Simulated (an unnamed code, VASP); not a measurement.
## One calculation of Na2ReP2, two programs

```xyz
5
Lattice="-1.6736 1.6736 6.9537 1.6736 -1.6736 6.9537 1.6736 1.6736 -6.9537" Properties=species:S:1:pos:R:3 pbc="T T T"
Na    1.6736    0.0000    3.4768
Na    0.0000    1.6736    3.4768
Re    0.0000    0.0000    0.0000
P     0.0000    0.0000    8.1928
P     0.0000    0.0000    5.7145
```

Alike in both runs: functional PBE; k mesh 6 × 6 × 6; occupations gaussian, width 0.1 eV; no spin polarisation.

The unnamed code relaxed the structure, and its values are those at the end. VASP's run is a single point on that final structure, the one shown.

```csv
,VASP,unnamed code
version,VASP 6.6.1,unnamed code
potentials or method,"VASP PAW PBE potentials, release 64 (Na_sv, Re_sv_GW, P)","scalar-relativistic, plane waves, PAW"
plane-wave cutoff (eV),1130,420
valence electrons in the cell,43,43
```

```csv
,VASP,unnamed code,unnamed code less VASP
gap on the k mesh at the Fermi level (eV),none,none,-
pressure (GPa),-0.2,0.0,+0.23
rms of the force components (eV/Å),0.013,0.005,-0.0083
```

A gap of «none» marks a metal or a gap that the smearing closes.

The k mesh is coarse, so the values compare programs but aren't converged. Neither program's run includes spin-orbit coupling.

Cost of the runs:

|  | unnamed code | VASP |
| --- | --- | --- |
| wall time | 79 s | not given |
| run on | 1 thread | 1 core |
| processor | Arm Neoverse V1 | Intel Xeon Platinum 8488C (Sapphire Rapids) |
| launch command | `dft run input.yaml --threads 1 --pin off --max-ram 2560MiB --backend cpu --events-out ev --progress --plain --runs-dir out` | `mpirun -np 1 vasp_std > vasp.out` |

Each time is that of a single run on a shared host, so it is rough. The unnamed code's time covers its whole relaxation, of 17 steps. The unnamed code was a development build. These times show the scale of the cost.
